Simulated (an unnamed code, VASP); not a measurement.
# One calculation of GeCl5, two programs

```
CELL_PARAMETERS angstrom
4.61951 0.00000 0.00000
-2.30976 4.00061 0.00000
0.00000 0.00000 10.38765
ATOMIC_POSITIONS crystal
Ge 0.00000 0.00000 0.00000
Cl 0.00000 0.00000 0.50000
Cl 0.33333 0.66667 0.50000
Cl 0.00000 0.00000 0.78343
Cl 0.00000 0.00000 0.21657
Cl 0.33333 0.66667 0.00000
```

Alike in both runs: task relaxation of cell and atoms; functional PBE; k mesh 12 × 12 × 4; occupations gaussian, width 0.1 eV; no spin polarisation.

```csv
,VASP,unnamed code
version,VASP 6.6.1,unnamed code
potentials or method,"VASP PAW PBE potentials, release 64 (Ge_d, Cl)","scalar-relativistic, plane waves, PAW"
plane-wave cutoff (eV),600,420
valence electrons in the cell,49,49
```

The unnamed code gave:

| Item | Value |
| --- | --- |
| gap on the k mesh at the Fermi level, each at its own relaxed structure (eV) | none |
| relaxed volume (Å³/atom) | 32.50 |
| relaxed length of the cell vector where the two differ most in proportion (Å) | 4.609 |

Problem. Estimate VASP's values.

Solution. gap on the k mesh at the Fermi level, each at its own relaxed structure (eV): none; relaxed volume (Å³/atom): 32.46; relaxed length of the cell vector where the two differ most in proportion (Å): 4.606.

A gap of «none» marks a metal or a gap that the smearing closes.

Run times:

|  | VASP | unnamed code |
| --- | --- | --- |
| wall time | not given | 115 s |
| run on | 1 core | 1 thread |
| processor | AMD EPYC 7R13 | AMD EPYC 7B13 (Zen 3) |
| launch command | `mpirun -np 1 vasp_std > vasp.out` | `dft run input.yaml --threads 1 --pin off --max-ram 2560MiB --backend cpu --events-out ev --progress --plain --runs-dir out` |

Each run was timed once on a host shared with other jobs, which can slow it. The unnamed code's time covers its whole relaxation, of 5 steps. The unnamed code was a development build. These times show the scale of the cost.
